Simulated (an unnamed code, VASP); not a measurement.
**GaP: VASP beside the unnamed code**

The input INCAR:

```
SYSTEM = GaP
ALGO = Normal
DIPOL = 0.5 0.5 0.460
EDIFF = 1E-7
ENCUT = 520
GGA = PE
IDIPOL = 3
ISIF = 2
ISMEAR = 0
IVDW = 12
LASPH = .True.
LCHARG = .False.
LDIPOL = .True.
LREAL = Auto
LWAVE = .False.
NBANDS = 126
NELM = 100
PREC = Accurate
SIGMA = 0.05
```

File KPOINTS:

```
k-points
0
Gamma
  3 3 1
  0 0 0
```

Contents of POSCAR:

```
GaP
1.0
    7.7015734180      0.0000000000      0.0000000000
   -3.8507867090      6.6697582291      0.0000000000
    0.0000000000      0.0000000000     25.0743469090
P Ga
12 12
Direct
    0.5000000000      0.0000000000      0.3190511813
    0.5000000000      0.5000000000      0.3190511813
    0.0000000000      0.0000000000      0.3190511813
    0.0000000000      0.5000000000      0.3190511813
    0.6666666667      0.8333333333      0.4444444444
    0.6666666667      0.3333333333      0.4444444444
    0.1666666667      0.8333333333      0.4444444444
    0.1666666667      0.3333333333      0.4444444444
    0.8067183400      0.6574582931      0.5749998750
    0.8344754717      0.1678965959      0.5729163260
    0.3449681051      0.6523786578      0.5735307093
    0.3491269456      0.1930360982      0.5700654869
    0.1666666667      0.8333333333      0.3503994970
    0.1666666667      0.3333333333      0.3503994970
    0.6666666667      0.8333333333      0.3503994970
    0.6666666667      0.3333333333      0.3503994970
    0.3340698106      0.6662728506      0.4750099160
    0.3341467432      0.1673051379      0.4737802757
    0.8316260617      0.6661702656      0.4760160931
    0.8331806854      0.1666624410      0.4735088857
    0.4955875123      0.4924912021      0.6347546142
    0.4858210185     -0.0073457494      0.5830215916
    0.0053107806      0.5165862875      0.5841343265
    0.0127081037     -0.0027518743      0.5902068277
```

Input for the unnamed code:

```yaml
crystal:
  lattice:
    - [7.7015734665, 0.0, 0.0]
    - [-3.8507867332, 6.6697582711, 0.0]
    - [0.0, 0.0, 25.0743469535]
  atoms:
    - { symbol: P, position: [0.5, 0.0, 0.3190511807] }
    - { symbol: P, position: [0.5, 0.5, 0.3190511807] }
    - { symbol: P, position: [0.0, 0.0, 0.3190511807] }
    - { symbol: P, position: [0.0, 0.5, 0.3190511807] }
    - { symbol: Ga, position: [0.1666666667, 0.8333333333, 0.3503994966] }
    - { symbol: Ga, position: [0.1666666667, 0.3333333333, 0.3503994966] }
    - { symbol: Ga, position: [0.6666666667, 0.8333333333, 0.3503994966] }
    - { symbol: Ga, position: [0.6666666667, 0.3333333333, 0.3503994966] }
    - { symbol: P, position: [0.6666666667, 0.8333333333, 0.4444444444] }
    - { symbol: P, position: [0.6666666667, 0.3333333333, 0.4444444444] }
    - { symbol: P, position: [0.1666666667, 0.8333333333, 0.4444444444] }
    - { symbol: P, position: [0.1666666667, 0.3333333333, 0.4444444444] }
    - { symbol: Ga, position: [0.3340698041, 0.6662728454, 0.4750099081] }
    - { symbol: Ga, position: [0.3341467488, 0.1673051638, 0.4737803036] }
    - { symbol: Ga, position: [0.8316260533, 0.6661702321, 0.4760160754] }
    - { symbol: Ga, position: [0.8331806778, 0.1666624341, 0.4735089041] }
    - { symbol: P, position: [0.8067182303, 0.6574580666, 0.5749998237] }
    - { symbol: P, position: [0.8344754062, 0.1678964256, 0.5729163635] }
    - { symbol: P, position: [0.3449680769, 0.6523785402, 0.5735306959] }
    - { symbol: P, position: [0.3491268462, 0.1930359707, 0.5700655324] }
    - { symbol: Ga, position: [0.4955874718, 0.4924911708, 0.6347546534] }
    - { symbol: Ga, position: [0.4858209247, -0.0073458955, 0.5830215821] }
    - { symbol: Ga, position: [0.0053107531, 0.516586129, 0.5841343135] }
    - { symbol: Ga, position: [0.0127079744, -0.0027521423, 0.5902068196] }
basis:
  ecutwfc: 420
kpoints:
  mp_grid: { grid: [3, 3, 1] }
hamiltonian:
  xc: pbe
  dispersion: d3bj
scf:
  occupations: { method: gaussian, width: 0.05 }
output:
  forces: true
  eigenvalues: true
  write_density: true
  volumetric_format: npy
efield:
  axis: 3
  dipole_correction: true
  ramp_width: 0.04
```

Alike in both runs: task single point; functional PBE; dispersion D3(BJ); k mesh 3 × 3 × 1; occupations gaussian, width 0.05 eV; no spin polarisation.

|  | VASP | unnamed code |
| --- | --- | --- |
| version | VASP 6.6.1 | unnamed code |
| potentials or method | VASP PAW PBE potentials, release 64 (P, Ga_d) | scalar-relativistic, plane waves, PAW |
| plane-wave cutoff (eV) | 520 | 420 |
| valence electrons in the cell | 216 | 216 |

```tsv
	VASP	unnamed code	unnamed code less VASP
gap on the k mesh at the Fermi level (eV)	none	none	-
rms of the force components (eV/Å)	0.205	0.206	+0.0012
```

A gap of «none» marks a metal or a gap that the smearing closes.

Time and hardware:

- unnamed code: 46 s of wall time on 4 threads of an Arm Neoverse V1, started by `dft run input.yaml --threads 4 --pin off --max-ram 10240MiB --backend cpu --events-out ev --progress --plain --runs-dir out`.

Each time is that of a single run on a host shared with other jobs, which can slow it. A run may also have computed things that aren't shown. The unnamed code was a development build.
